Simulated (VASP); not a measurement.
# BaCu3 in VASP: notebook

Runs on BaCu3. Level: PBEsol. Tasks: single point.

Everything below comes from runs of VASP 6.6.1. Logs are shortened: lines on timing, memory, paths and dates and some standing lists are left out, and cuts for length are marked.

**1. The cell of the first run**

Symmetry: Pm-3m, No. 221, cubic system. The conventional cell has a = 4.366 Å, b = 4.366 Å, c = 4.366 Å, α = 90.00°, β = 90.00°, γ = 90.00°. Ba (site symmetry m-3m) has 12 Cu at 3.09 Å within 4.1 Å. Cu (site symmetry 4/mmm) has 4 Ba at 3.09 Å and 8 Cu at 3.09 Å within 4.1 Å.

**2. Single point, PBEsol (20.80 Å³/atom)**

The input, INCAR:

```
ALGO = Normal
EDIFF = 1E-6
ENCUT = 820
GGA = PS
GGA_COMPAT = F
ISIF = 2
ISMEAR = 0
LASPH = T
LCHARG = F
LREAL = F
LWAVE = F
NBANDS = 42
NELM = 120
PREC = Accurate
SIGMA = 0.05
```

The input, KPOINTS:

```
k-points
0
Gamma
  8 8 8
```

The input, POSCAR:

```
BaCu3
1.0
    4.3657023859      0.0000000000      0.0000000000
    0.0000000000      4.3657023859      0.0000000000
    0.0000000000      0.0000000000      4.3657023859
Ba Cu
1 3
Direct
    0.0000000000      0.0000000000      0.0000000000
    0.0000000000      0.5000000000      0.5000000000
    0.5000000000      0.5000000000      0.0000000000
    0.5000000000      0.0000000000      0.5000000000
```

Potentials or basis: VASP PAW PBE potentials, release 64 (Ba_sv, Cu_sv_GW).

Command:

```sh
$ cat potpaw_PBE.64/Ba_sv/POTCAR potpaw_PBE.64/Cu_sv_GW/POTCAR > POTCAR
$ mpirun -np 1 vasp_std > vasp.out
```

OUTCAR:

```text
EDIFF = 1E-6
   ENCUT = 820
   GGA = PS
   ISIF = 2
   ISMEAR = 0
   LASPH = T
   LREAL = F
   NELM = 120
   PREC = Accurate

 ion  position               nearest neighbor table
   1  0.000  0.000  0.000-   2 3.09   3 3.09   4 3.09   2 3.09   4 3.09   2 3.09   3 3.09   2 3.09
                             3 3.09   4 3.09   4 3.09   3 3.09
   2  0.000  0.500  0.500-   1 3.09   1 3.09   1 3.09   1 3.09
   3  0.500  0.500  0.000-   1 3.09   1 3.09   1 3.09   1 3.09
   4  0.500  0.000  0.500-   1 3.09   1 3.09   1 3.09   1 3.09

  LATTYP: Found a simple cubic cell.
 ALAT       =     4.3657023859

  Lattice vectors:

 A1 = (   4.3657023859,   0.0000000000,   0.0000000000)
 A2 = (   0.0000000000,   4.3657023859,   0.0000000000)
 A3 = (   0.0000000000,   0.0000000000,   4.3657023859)

Analysis of symmetry for initial positions (statically):
=====================================================================
 Subroutine PRICEL returns:
 Original cell was already a primitive cell.

 Routine SETGRP: Setting up the symmetry group for a
 simple cubic supercell.

 Subroutine GETGRP returns: Found 48 space group operations
 (whereof 48 operations were pure point group operations)
 out of a pool of 48 trial point group operations.

The static configuration has the point symmetry O_h .

Analysis of symmetry for dynamics (positions and initial velocities):
=====================================================================
 Subroutine PRICEL returns:
 Original cell was already a primitive cell.

 Routine SETGRP: Setting up the symmetry group for a
 simple cubic supercell.

 Subroutine GETGRP returns: Found 48 space group operations
 (whereof 48 operations were pure point group operations)
 out of a pool of 48 trial point group operations.

The dynamic configuration has the point symmetry O_h .

 Subroutine INISYM returns: Found 48 space group operations
 (whereof 48 operations are pure point group operations),
 and found     1 'primitive' translations

----------------------------------------------------------------------------------------

                                     Primitive cell

  volume of cell :      83.2075

  direct lattice vectors                    reciprocal lattice vectors
     4.365702386  0.000000000  0.000000000     0.229058216  0.000000000  0.000000000
     0.000000000  4.365702386  0.000000000     0.000000000  0.229058216  0.000000000
     0.000000000  0.000000000  4.365702386     0.000000000  0.000000000  0.229058216

  length of vectors
     4.365702386  4.365702386  4.365702386     0.229058216  0.229058216  0.229058216

  position of ions in fractional coordinates (direct lattice)
     0.000000000  0.000000000  0.000000000
     0.000000000  0.500000000  0.500000000
     0.500000000  0.500000000  0.000000000
     0.500000000  0.000000000  0.500000000

  ion indices of the primitive-cell ions
   primitive index   ion index
                 1           1
                 2           2
                 3           3
                 4           4

----------------------------------------------------------------------------------------

 KPOINTS: k-points

Automatic generation of k-mesh.
 Grid dimensions read from file:
 generate k-points for:    8    8    8

 Generating k-lattice:

  Cartesian coordinates                     Fractional coordinates (reciprocal lattice)
     0.028632277  0.000000000  0.000000000     0.125000000  0.000000000  0.000000000
     0.000000000  0.028632277  0.000000000     0.000000000  0.125000000  0.000000000
     0.000000000  0.000000000  0.028632277     0.000000000  0.000000000  0.125000000

  Length of vectors
     0.028632277  0.028632277  0.028632277

  Shift w.r.t. Gamma in fractional coordinates (k-lattice)
     0.000000000  0.000000000  0.000000000

 Subroutine IBZKPT returns following result:
 ===========================================

 Found     35 irreducible k-points:

 Following reciprocal coordinates:
            Coordinates               Weight
  0.000000  0.000000  0.000000      1.000000
  0.125000  0.000000  0.000000      6.000000
  0.250000  0.000000  0.000000      6.000000
  0.375000  0.000000  0.000000      6.000000
  0.500000  0.000000  0.000000      3.000000
  0.125000  0.125000  0.000000     12.000000
[... 16 lines left out ...]
  0.375000  0.375000  0.125000     24.000000
  0.500000  0.375000  0.125000     24.000000
 [... further k-points ...]
   k-points           NKPTS =     35   k-points in BZ     NKDIM =     35   number of bands    NBANDS=     42
   number of dos      NEDOS =    301   number of ions     NIONS =      4
   total plane-waves  NPLWV =  74088
   dimension x,y,z NGX =    42 NGY =   42 NGZ =   42
   dimension x,y,z NGXF=    84 NGYF=   84 NGZF=   84
   ions per type =               1   3
   NGX,Y,Z   is equivalent  to a cutoff of  15.99, 15.99, 15.99 a.u.
   NGXF,Y,Z  is equivalent  to a cutoff of  31.99, 31.99, 31.99 a.u.
 SYSTEM =  unknown system
   PREC   = accura    normal or accurate (medium, high low for compatibility)
   ISTART =      0    job   : 0-new  1-cont  2-samecut
   ICHARG =      2    charge: 1-file 2-atom 10-const
   ISPIN  =      1    spin polarized calculation?
   LNONCOLLINEAR =      F non collinear calculations
   LSORBIT =      F    spin-orbit coupling
   LASPH  =      T    aspherical Exc in radial PAW
   ENCUT  =  820.0 eV  60.27 Ry    7.76 a.u.  10.19 10.19 10.19*2*pi/ulx,y,z
   NELM   =    120;   NELMIN=  2; NELMDL= -5     # of ELM steps
   EDIFF  = 0.1E-05   stopping-criterion for ELM
   LREAL  =      F    real-space projection
   EDIFFG = 0.1E-04   stopping-criterion for IOM
   NSW    =      0    number of steps for IOM
   IBRION =     -1    ionic relax: 0-MD 1-quasi-New 2-CG
   NFREE  =      0    steps in history (QN), initial steepest desc. (CG)
   ISIF   =      2    stress and relaxation
   ISYM   =      2    0-nonsym 1-usesym 2-fastsym
   POTIM  = 0.5000    time-step for ionic-motion
   TEBEG  =    0.0;   TEEND  =   0.0 temperature during run
   PSTRESS=    0.0 pullay stress
   NELECT =      67.0000    total number of electrons
   NUPDOWN=      -1.0000    fix difference up-down
   EMIN   =  10.00;   EMAX   =-10.00  energy-range for DOS
   EFERMI =   0.00;   METHOD = LEGACY
   ISMEAR =     0;   SIGMA  =   0.05  broadening in eV -4-tet -1-fermi 0-gaus
   EFERMI_NEDOS =   21; number of points for ismear=-14 and -15
   IALGO  =     38    algorithm
   IMIX   =      4    mixing-type and parameters
     AMIX     =   0.40;   BMIX     =  1.00
     AMIX_MAG =   1.60;   BMIX_MAG =  1.00
  volume/ion in A,a.u.               =      20.80       140.38
  Fermi-wavevector in a.u.,A,eV,Ry     =   1.523043  2.878135 31.560911  2.319661
  Thomas-Fermi vector in A             =   2.631540
   LORBIT       =      0    0 simple, 1 ext, 2 COOP (PROOUT), +10 PAW based schemes
   GGA     = PS    functional components
   LHFCALC =     F    Hartree Fock is set to
   AEXX    =    0.0000 exact exchange contribution
   IVDW    =     0    specifies the selected vdW correction
   LEPSILON=     F    determine dielectric tensor
   LRPA    =     F    only Hartree local field effects (RPA)
 non-spin polarized calculation
 Gauss-broadening in eV      SIGMA  =   0.05
  energy-cutoff  :      820.00
  volume of cell :       83.21
 maximum number of plane-waves:      4468
 NGX is ok and might be reduce to    42

 number of electron      67.0000014 magnetization

 Free energy of the ion-electron system (eV)
  ---------------------------------------------------
  ext. energy  EPLUGINS =         0.00000000
  ---------------------------------------------------
  free energy    TOTEN  =       -12.72919814 eV

  energy without entropy =      -12.72478481  energy(sigma->0) =      -12.72699147

 E-fermi :   3.9620     XC(G=0): -10.8199

 val. band max:        3.9575107152   @ k =   0.2500   0.2500   0.2500
 cond. band min:       3.9691851532   @ k =   0.3750   0.2500   0.1250
 fundamental gap:      0.0116744380
 Fermi energy:         3.9620439781

 k-point     1 :       0.0000    0.0000    0.0000
  band No.  band energies     occupation
      1    -107.9038      2.00000
      2    -107.9035      2.00000
      3    -107.9035      2.00000
      4     -65.5007      2.00000
      5     -65.5007      2.00000
      6     -65.5007      2.00000
[... 34 lines left out ...]
     41      11.0272      0.00000
     42      11.0460      0.00000

 k-point     2 :       0.1250    0.0000    0.0000
  band No.  band energies     occupation
      1    -107.9041      2.00000
      2    -107.9037      2.00000
      3    -107.9036      2.00000
      4     -65.5009      2.00000
      5     -65.5009      2.00000
      6     -65.5009      2.00000
[... 34 lines left out ...]
     41       9.7820      0.00000
     42      11.8566      0.00000

 k-point     3 :       0.2500    0.0000    0.0000
  band No.  band energies     occupation
      1    -107.9041      2.00000
      2    -107.9036      2.00000
      3    -107.9035      2.00000
      4     -65.5008      2.00000
      5     -65.5008      2.00000
      6     -65.5008      2.00000
[... 34 lines left out ...]
     41       9.3161      0.00000
     42      12.1682      0.00000

 k-point     4 :       0.3750    0.0000    0.0000
  band No.  band energies     occupation
      1    -107.9040      2.00000
      2    -107.9037      2.00000
      3    -107.9036      2.00000
      4     -65.5008      2.00000
      5     -65.5006      2.00000
      6     -65.5006      2.00000
[... 844 lines left out ...]
     41       9.7548      0.00000
     42      11.9231      0.00000

 k-point    23 :       0.3750    0.3750    0.1250
  band No.  band energies     occupation
      1    -107.9039      2.00000
      2    -107.9038      2.00000
      3    -107.9037      2.00000
      4     -65.5028      2.00000
      5     -65.5014      2.00000
      6     -65.5014      2.00000
[... 34 lines left out ...]
     41      11.5442      0.00000
     42      11.6706      0.00000

 k-point    24 :       0.5000    0.3750    0.1250
  band No.  band energies     occupation
      1    -107.9038      2.00000
      2    -107.9038      2.00000
      3    -107.9037      2.00000
      4     -65.5030      2.00000
      5     -65.5015      2.00000
      6     -65.5014      2.00000
[... 34 lines left out ...]
     41      10.6118      0.00000
     42      11.5932      0.00000

 [... further k-points ...]

------------------------ aborting loop because EDIFF is reached ----------------------------------------

  FORCE on cell =-STRESS in cart. coord.  units (eV):
  Direction    XX          YY          ZZ          XY          YZ          ZX
  --------------------------------------------------------------------------------------
  -------------------------------------------------------------------------------------
  Total       -0.6391857     -0.6391857     -0.6391857     -0.0000000     -0.0000000      0.0000000
  in kB      -12.3076533    -12.3076533    -12.3076533     -0.0000000     -0.0000000      0.0000000
  external PRESSURE =     -12.3076533 kB  Pullay stress =       0.0000000 kB

 VOLUME and BASIS-vectors are now :
 -----------------------------------------------------------------------------
  energy-cutoff  :      820.00
  volume of cell :       83.21
      direct lattice vectors                 reciprocal lattice vectors
     4.365702386  0.000000000  0.000000000     0.229058216  0.000000000  0.000000000
     0.000000000  4.365702386  0.000000000     0.000000000  0.229058216  0.000000000
     0.000000000  0.000000000  4.365702386     0.000000000  0.000000000  0.229058216

 POSITION                                       TOTAL-FORCE (eV/Angst)
 -----------------------------------------------------------------------------------
      0.00000      0.00000      0.00000         0.000000      0.000000      0.000000
      0.00000      2.18285      2.18285         0.000000      0.000000      0.000000
      2.18285      2.18285      0.00000         0.000000      0.000000      0.000000
      2.18285      0.00000      2.18285         0.000000      0.000000      0.000000
 -----------------------------------------------------------------------------------
    total drift:                                0.000000     -0.000000     -0.000000

  FREE ENERGIE OF THE ION-ELECTRON SYSTEM (eV)
  ---------------------------------------------------
  free  energy   TOTEN  =       -12.7291981382 eV

  energy  without entropy=      -12.7247848084  energy(sigma->0) =      -12.72699147
```

It took 6 min on 1 thread of AMD EPYC 7R43 (Zen 3), shared host; peak memory 0.36 GiB.

What came out:

```yaml
Free_energy: -12.7292 eV
Pressure: -1.2 GPa
Band_gap_on_the_k_mesh: zero (an odd number of electrons rules out a gap without spin polarisation)
```

Caveat: the PAW data sets were made with another functional, which shifts forces and pressure a little; spin-orbit coupling is left out, which moves the levels of the heavy elements.

**3. Single point, PBEsol (20.00 Å³/atom)**

This run uses another cell than the first one, of 20.00 Å³/atom.

The input, INCAR:

```
SYSTEM = BaCu3
  PREC = Accurate
  ENCUT = 820
  EDIFF = 1E-6
  ISMEAR = 0
  SIGMA = 0.05
  LREAL = .FALSE.
  LASPH = .TRUE.
  NELM = 120
  ALGO = Normal
  ISIF = 2
  LWAVE = .FALSE.
  LCHARG = .FALSE.
  GGA = PS
  NBANDS = 42
  GGA_COMPAT = .FALSE.
```

The input, KPOINTS:

```
regular mesh
0
G
  8 8 8
  0 0 0
```

The input, POSCAR:

```
BaCu3
1.0
    4.3089985341      0.0000000000      0.0000000000
    0.0000000000      4.3089985341      0.0000000000
    0.0000000000      0.0000000000      4.3089985341
Ba Cu
1 3
Direct
    0.0000000000      0.0000000000      0.0000000000
    0.0000000000      0.5000000000      0.5000000000
    0.5000000000      0.5000000000      0.0000000000
    0.5000000000      0.0000000000      0.5000000000
```

Potentials or basis: VASP PAW PBE potentials, release 64 (Ba_sv, Cu_sv_GW).

Command:

```sh
$ cat potpaw_PBE.64/Ba_sv/POTCAR potpaw_PBE.64/Cu_sv_GW/POTCAR > POTCAR
$ mpirun -np 1 vasp_std > vasp.out
```

Wall time 4.5 min (1 thread of AMD EPYC 7R13 (Zen 3), shared host); peak memory 0.36 GiB.

It converged, with:

```
Free energy            : -12.7262 eV
Pressure               : 0.6 GPa
Band gap on the k mesh : zero (an odd number of electrons rules out a gap without spin polarisation)
```

Levels at points of the mesh, in eV from the Fermi level:
| k point | band 32 | band 33 | band 34 | band 35 | band 36 | band 37 |
| --- | --- | --- | --- | --- | --- | --- |
| (0.00, 0.00, 0.00) | -1.84 | 0.82 | 0.82 | 2.53 | 2.53 | 2.53 |
| (0.50, 0.00, 0.00) | -2.04 | -1.84 | 1.13 | 1.13 | 1.15 | 3.16 |
| (0.50, 0.50, 0.00) | -2.17 | -0.97 | -0.14 | -0.14 | 2.15 | 2.15 |
| (0.50, 0.50, 0.50) | -0.62 | -0.42 | -0.42 | -0.42 | 2.41 | 2.41 |

Caveat: the PAW data sets were made with another functional, which shifts forces and pressure a little; spin-orbit coupling is left out, which moves the levels of the heavy elements.

**4. Single point, PBEsol**

This run uses another cell than the first one, of 20.40 Å³/atom.

The input, INCAR:

```
SYSTEM = BaCu3
PREC = Accurate
ENCUT = 820
EDIFF = 1E-6
ISMEAR = 0
SIGMA = 0.05
LREAL = .FALSE.
LASPH = .TRUE.
NELM = 120
ALGO = Normal
ISIF = 2
LWAVE = .FALSE.
LCHARG = .FALSE.
GGA = PS
NBANDS = 42
GGA_COMPAT = .FALSE.
```

The input, KPOINTS:

```
Automatic mesh
0
G
  8 8 8
  0 0 0
```

POSCAR, as its differences from that of step 3:

```diff
@@ -3,3 +3,3 @@
     4.3089985341      0.0000000000      0.0000000000
-    0.0000000000      4.3089985341      0.0000000000
+    0.0000000000      4.3951785048      0.0000000000
     0.0000000000      0.0000000000      4.3089985341
```

Command:

```sh
$ cat potpaw_PBE.64/Ba_sv/POTCAR potpaw_PBE.64/Cu_sv_GW/POTCAR > POTCAR
$ mpirun -np 1 vasp_std > vasp.out
```

Wall time 7.1 min (1 thread of Intel Xeon 6975P-C (Granite Rapids), shared host); peak memory 0.57 GiB.

Results (log left out):

| Quantity | Value |
| --- | --- |
| Free energy | -12.7316 eV |
| Pressure | -0.3 GPa |
| Band gap on the k mesh | zero (an odd number of electrons rules out a gap without spin polarisation) |

Stress tensor (GPa, compression positive):
```
-0.28  0.00  0.00
 0.00 -0.42  0.00
 0.00  0.00 -0.28
```

Levels at points of the mesh, in eV from the Fermi level:
```csv
k point,band 31,band 32,band 33,band 34,band 35,band 36,band 37,band 38
"(0.00, 0.00, 0.00)",-1.82,-1.77,0.74,0.90,2.37,2.59,2.59,5.36
"(0.50, 0.00, 0.00)",-2.02,-2.01,-1.82,1.04,1.16,1.19,3.04,5.38
"(0.00, 0.50, 0.00)",-2.05,-1.98,-1.77,1.20,1.24,1.24,3.20,5.21
"(0.50, 0.50, 0.00)",-2.16,-2.13,-0.92,-0.24,-0.17,2.13,2.28,5.31
"(0.50, 0.00, 0.50)",-2.15,-2.10,-0.92,-0.11,-0.11,2.09,2.09,5.01
"(0.50, 0.50, 0.50)",-1.92,-0.54,-0.46,-0.38,-0.38,2.25,2.41,2.41
```

Caveat: the PAW data sets were made with another functional, which shifts forces and pressure a little; spin-orbit coupling is left out, which moves the levels of the heavy elements.

**5. Summary**

| cell | gap on the mesh (eV) | pressure (GPa) |
| --- | --- | --- |
| a = 4.366 Å, 4 atoms | none | -1.2 |
| a = 4.309 Å, 4 atoms | none | 0.6 |
| a = 4.309, b = 4.395 Å, 4 atoms | none | -0.3 |

Alike in all rows: task single point; level PBEsol; potentials or basis VASP PAW PBE potentials, release 64 (Ba_sv, Cu_sv_GW); no spin polarisation; k mesh 8 × 8 × 8; cutoff (eV) 820; smearing gaussian 0.05 eV.

Caveats: the PAW data sets were made with another functional, which shifts forces and pressure a little; spin-orbit coupling is left out, which moves the levels of the heavy elements.

Absolute energies hang on the potentials; compare differences alone.

The gap in the log of VASP goes by the Fermi energy; the results here count the filled bands.